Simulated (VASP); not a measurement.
Set up this calculation in VASP 6.6.1, as the native input.

```
Task                   : relaxation of cell and atoms
Functional             : PBE
Potentials or basis    : VASP PAW PBE potentials, release 64 (Sr_sv, Nb_sv)
Cutoff                 : 500 eV
k mesh                 : 6 × 6 × 4
Occupations            : gaussian, width 0.1 eV
Spin                   : no spin polarisation
Dipole correction      : no
Further INCAR settings : ALGO = Normal; EDIFF = 1e-07; IBRION = 2; EDIFFG = -0.04; NSW = 90; ISIF = 3
```

The structure of SrNb lies in POSCAR:

```
SrNb
1.0
    3.3821229409      0.0000000000      0.0000000000
    0.0000000000      3.3821229409      0.0000000000
    0.0000000000      0.0000000000      4.4329968546
Sr Nb
1 1
Direct
    0.5000000000      0.5000000000      0.5000000000
    0.0000000000      0.0000000000      0.0000000000
```

These files were run (other wordings do the same):

INCAR

```
PREC = Accurate
ENCUT = 500
EDIFF = 1E-7
ISMEAR = 0
SIGMA = 0.1
LREAL = False
LASPH = True
NELM = 120
ALGO = Normal
ISIF = 3
LWAVE = False
LCHARG = False
GGA = PE
IBRION = 2
NSW = 90
EDIFFG = -0.04
GGA_COMPAT = False
NELMIN = 4
```

KPOINTS

```
Automatic mesh
0
Gamma
  6 6 4
```

Potentials or basis: VASP PAW PBE potentials, release 64 (Sr_sv, Nb_sv).

The run is started by

```sh
$ cat potpaw_PBE.64/Sr_sv/POTCAR potpaw_PBE.64/Nb_sv/POTCAR > POTCAR
$ mpirun -np 1 vasp_std > vasp.out
```

Results of the run:

- Relaxed volume: 25.99 Å³/atom
- Relaxed cell: a = 3.059 Å, b = 3.059 Å, c = 5.556 Å, α = 90.00°, β = 90.00°, γ = 90.00°
- Space group after relaxing (to 0.1 Å): P4/mmm (No. 123)
- Energy gained by relaxing: 243.2 meV/atom
- Ionic steps: 10
- Pressure after relaxing: -0.1 GPa
- Band gap on the k mesh: zero (an odd number of electrons rules out a gap without spin polarisation)

Caveat: a cell axis changed by over 15 % at a fixed basis, so the end point is rough.

Wall time 2.9 min on 1 thread of Intel Xeon 8481C, on a shared host, peak memory 0.19 GiB.
